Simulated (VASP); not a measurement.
Write the native input for VASP 6.6.1 that does the following.

```yaml
Task: single point
Functional: PBE
Potentials_or_basis: VASP PAW PBE potentials, release 64 (Re)
Cutoff: 520 eV
k_mesh: 18 × 18 × 10
Occupations: gaussian, width 0.15 eV
Spin: no spin polarisation
Dipole_correction: no
Further_INCAR_settings: ALGO = Fast; EDIFF = 1e-07; NBANDS = 14
```

The structure of Re lies in POSCAR:

```
Re
1.0
    2.8211000000      0.0000000000      0.0000000000
   -1.4105500000      2.4431442666      0.0000000000
    0.0000000000      0.0000000000      4.3049000000
Re
2
Direct
    0.3333333333      0.6666666667      0.2500000000
    0.6666666667      0.3333333333      0.7500000000
```

The input as run:

INCAR

```
SYSTEM = Re
ALGO = Fast
EDIFF = 1E-7
ENCUT = 520
GGA = PE
ISIF = 2
ISMEAR = 0
LASPH = .True.
LCHARG = .False.
LREAL = .False.
LWAVE = .False.
NBANDS = 14
NELM = 80
PREC = Accurate
SIGMA = 0.15
```

KPOINTS

```
k-points
0
Gamma
  18 18 10
  0 0 0
```

Potentials or basis: VASP PAW PBE potentials, release 64 (Re).

Launch:

```console
$ cat potpaw_PBE.64/Re/POTCAR > POTCAR
$ mpirun -np 1 vasp_std > vasp.out
```

It gave:

```
Pressure               : 3.7 GPa
Band gap on the k mesh : zero (bands 7 and 8 overlap by 3.39 eV)
```

Caveat: the stress differs along the axes, from -4 to 19 GPa; spin-orbit coupling is left out, which moves the levels of the heavy elements.

Run time: 40 s on 1 thread of Intel(R) Xeon(R) 6975P-C (Granite Rapids) (shared host), peak memory 0.2 GiB.
